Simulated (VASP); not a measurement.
# BeTe: relaxation of the atoms with PBE

BeTe:

```
CELL_PARAMETERS angstrom
0.04532 2.83504 2.83504
2.83504 0.04532 2.83504
2.83504 2.83504 0.04532
ATOMIC_POSITIONS crystal
Be 0.00000 0.00000 0.00000
Te 0.25000 0.25000 0.25000
```

This cell differs from its parent crystal: strained cell.

```
Program                : VASP 6.6.1
Task                   : relaxation of the atoms
Functional             : PBE
Potentials or basis    : VASP PAW PBE potentials, release 64 (Be, Te)
Cutoff                 : 520 eV
k mesh                 : 9 × 9 × 9
Occupations            : gaussian, width 0.02 eV
Spin                   : no spin polarisation
Dipole correction      : no
Further INCAR settings : ALGO = Normal; EDIFF = 1e-07; IBRION = 2; EDIFFG = -0.002; NSW = 60
```

```
Energy gained by relaxing : 0.6 meV/atom
Ionic steps               : 3
Pressure after relaxing   : 1.4 GPa
Band gap on the k mesh    : 1.91 eV (least direct gap 3.30 eV)
```

Stress tensor (GPa, compression positive):
```
 1.40 -0.83 -0.83
-0.83  1.40 -0.83
-0.83 -0.83  1.40
```

Step by step:
| step | energy change (eV) | largest force (eV/Å) | pressure (GPa) |
| --- | --- | --- | --- |
| 1 | 0.0000 | 0.1202 | 1.44 |
| 2 | -0.0010 | 0.0475 | 1.41 |
| 3 | -0.0011 | 0.0016 | 1.40 |

Final structure:
```xyz
2
Lattice="0.0453 2.8350 2.8350 2.8350 0.0453 2.8350 2.8350 2.8350 0.0453" Properties=species:S:1:pos:R:3 pbc="T T T"
Be    0.0055    0.0055    0.0055
Te    1.4233    1.4233    1.4233
```

Levels at points of the mesh, in eV from the valence-band top:
| k point | band 1 | band 2 | band 3 | band 4 | band 5 | band 6 | band 7 | band 8 |
| --- | --- | --- | --- | --- | --- | --- | --- | --- |
| (0.00, 0.00, 0.00) | -12.39 | -0.20 | 0.00 | 0.00 | 3.30 | 3.62 | 3.62 | 3.88 |

Run time: 120 s on 1 thread of Oxide Virtual Turin-like Processor, on a shared host, peak memory 0.16 GiB.

Caveat: the cell differs from its parent crystal (strained cell); spin-orbit coupling is left out, which moves the levels of the heavy elements. A k mesh can miss the band edges.
